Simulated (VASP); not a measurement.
Input of a VASP 6.6.1 run:

The input INCAR:

```
SYSTEM = Al9C
PREC = Accurate
ENCUT = 520
EDIFF = 1E-7
ISMEAR = 0
SIGMA = 0.1
LREAL = .FALSE.
LASPH = .TRUE.
NELM = 120
ALGO = Normal
ISIF = 2
LWAVE = .FALSE.
LCHARG = .FALSE.
LDIPOL = .TRUE.
IDIPOL = 3
DIPOL = 0.5 0.5 0.333
GGA = PS
IBRION = 2
NSW = 36
EDIFFG = -0.025
GGA_COMPAT = .FALSE.
NELMIN = 4
NELMDL = -8
```

Contents of KPOINTS:

```
regular mesh
0
G
  9 3 1
  0 0 0
```

Contents of POSCAR:

```
Al9C
1.0
    2.8360890835      0.0000000000      0.0000000000
   -1.4180445418      9.6401013233      0.0000000000
    0.0000000000      0.0000000000     20.2523775103
Al C
9 1
Selective dynamics
Direct
    0.5324569575      0.0649139150      0.1975076752  F F F
    0.6709806898      0.3419613796      0.2463716781  F F F
    0.2986854362      0.5973708725      0.2561444787  F F F
    0.9263901827      0.8527803654      0.2659172793  F F F
    0.0640247854      0.1277465533      0.3150759955  F F F
    0.2000840281      0.4041004178      0.3702277336  F F F
    0.8287416339      0.6594765634      0.3778305236  F F F
    0.4529560429      0.9112537669      0.3867831576  F F F
    0.5925587471      0.1816395529      0.4321654337  F F F
    0.5925587471      0.9316395529      0.4813429950  F F T
```

Potentials or basis: VASP PAW PBE potentials, release 64 (Al, C).

Command:

```bash
$ cat potpaw_PBE.64/Al/POTCAR potpaw_PBE.64/C/POTCAR > POTCAR
$ mpirun -np 1 vasp_std > vasp.out
```

Question: Predict the energy gained by relaxing.

Answer: 1.2 meV/atom.

Question: Estimate the band gap on the k mesh.

Answer: Zero (an odd number of electrons rules out a gap without spin polarisation).

The path:
```tsv
step	energy change (eV)	largest force on free atoms (eV/Å)	pressure (GPa)
1	0.0000	0.5370	-1.63
2	-0.0099	0.2225	-1.57
3	-0.0118	0.0003	-1.53
```

Caveat: the PAW data sets were made with another functional, which shifts forces and pressure a little.

Time and hardware: the PBEsol relaxation behind this (10 atoms in its input) took 21 min of wall time on one MPI rank of AMD EPYC 7R13. The host was shared with other jobs, which can slow a run.
